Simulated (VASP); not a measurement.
The system is C.

```
C
1.0
     1.22803    0.70900    3.34701
    -1.22803    0.70900    3.34701
     0.00000   -1.41801    3.34701
C
2
Direct
  0.83600 0.83600 0.83600
  0.16400 0.16400 0.16400
```

```yaml
Program: VASP 6.6.1
Task: relaxation of cell and atoms
Functional: LDA
Potentials_or_basis: VASP PAW LDA potentials, release 64 (C)
Cutoff: 600 eV
k_mesh: 10 × 10 × 10
Occupations: fermi-dirac, width 0.05 eV
Spin: no spin polarisation
```

At the start: pressure -3.8 GPa; volume 8.74 Å³/atom.

Where does the relaxation end?

Over 5 steps the energy falls by 13.2 meV/atom and the volume is 8.66 Å³/atom (-1.0 %); space group R-3m (No. 166, to 0.1 Å) before and after.

The path:
| step | energy change (eV) | largest force (eV/Å) | pressure (GPa) | volume (Å³) |
| --- | --- | --- | --- | --- |
| 1 | 0.0000 | 0.9113 | -3.77 | 17.48 |
| 2 | -0.0027 | 0.6009 | 8.49 | 16.97 |
| 3 | -0.0247 | 0.1316 | 2.47 | 17.22 |
| 4 | -0.0220 | 0.2099 | -4.17 | 17.47 |
| 5 | -0.0264 | 0.0008 | -0.14 | 17.31 |

Final structure:
```
C
1.0
     1.22303    0.70612    3.34150
    -1.22303    0.70612    3.34150
     0.00000   -1.41224    3.34150
C
2
Direct
  0.83337 0.83337 0.83337
  0.16663 0.16663 0.16663
```

Time and hardware: the LDA cell relaxation behind this (2 atoms in its input) took 1.7 min (wall time) on one MPI rank of Intel Xeon (Emerald Rapids). Launch command: `mpirun -np 1 vasp_std > vasp.out`. The host was shared with other jobs.
